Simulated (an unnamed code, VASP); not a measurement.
Al: VASP beside the unnamed code

```
Al
1.0
     0.00000    1.99134    1.99134
     1.99134    0.00000    1.99134
     1.99134    1.99134    0.00000
Al
1
Direct
  0.00000 0.00000 0.00000
```

Alike in both runs: functional LDA; k mesh 20 × 20 × 20; occupations gaussian, width 0.1 eV; no spin polarisation.

The unnamed code relaxed the structure, and its values are those at the end. VASP's run is a single point on that final structure, the one shown.

```csv
,VASP,unnamed code
version,VASP 6.6.1,unnamed code
potentials or method,"VASP PAW LDA potentials, release 64 (Al)","scalar-relativistic, plane waves, PAW"
plane-wave cutoff (eV),520,420
valence electrons in the cell,3,3
```

VASP gave:

```
gap on the k mesh at the Fermi level (eV) : none
pressure (GPa)                            : 0.1
```

**Question.** What did the unnamed code give for the same quantities?

**Answer.** gap on the k mesh at the Fermi level (eV): none; pressure (GPa): 0.0.

LDA's correlation is that of Perdew and Zunger in VASP and of Perdew and Wang (1992) in the unnamed code. A gap of «none» marks a metal or a gap that the smearing closes.

Cost of the runs:

|  | VASP | unnamed code |
| --- | --- | --- |
| wall time | not given | 2.2 s |
| run on | 1 core | 8 threads |
| processor | Intel Xeon 8259CL | Intel Xeon Platinum 8259CL (Skylake/Cascade Lake) |
| launch command | `mpirun -np 1 vasp_std > vasp.out` | `dft run input.yaml --threads 8 --pin off --max-ram 16384MiB --backend cpu --events-out ev --progress --plain --runs-dir out` |

Each run was timed once on a shared host, so it is rough. The unnamed code's time covers its whole relaxation, of 5 steps. The unnamed code was a development build. These times show the scale of the cost.
